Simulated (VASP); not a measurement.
AgI:

```
CELL_PARAMETERS angstrom
4.68002 0.00000 0.00000
-2.34001 4.05302 0.00000
0.00000 0.00000 7.66749
ATOMIC_POSITIONS crystal
I 0.33333 0.66667 0.50000
I 0.66667 0.33333 0.00000
Ag 0.33333 0.66667 0.13000
Ag 0.66667 0.33333 0.63000
```

Program: VASP 6.6.1. Alike in all runs: task single point; no spin polarisation; cell as given; k mesh 7 × 7 × 4; cutoff (eV) 500; smearing fermi-dirac 0.05 eV.

Problem. Order these runs on this cell by their pressure, lowest first.
A. level PBEsol; potentials or basis VASP PAW PBE potentials, release 64 (I, Ag)
B. level LDA; potentials or basis VASP PAW LDA potentials, release 64 (I, Ag)
C. level PBE; potentials or basis VASP PAW PBE potentials, release 64 (I, Ag)

Solution. B (-3.8 GPa), A (-2.2 GPa), C (0.0 GPa).

Caveats: the PAW data sets were made with another functional, which shifts forces and pressure a little (at least some runs); the cell stands under tension (at least some runs).

Wall-clock times with 4 atoms in the input: PBEsol single point, 84 s; PBE single point, 1.7 min; LDA single point, 2.1 min. They ran on one MPI rank of Intel Xeon 8259CL. Launch command: `mpirun -np 1 vasp_std > vasp.out`. Each time covers all that its run computed. The hosts were shared, so the times are rough.
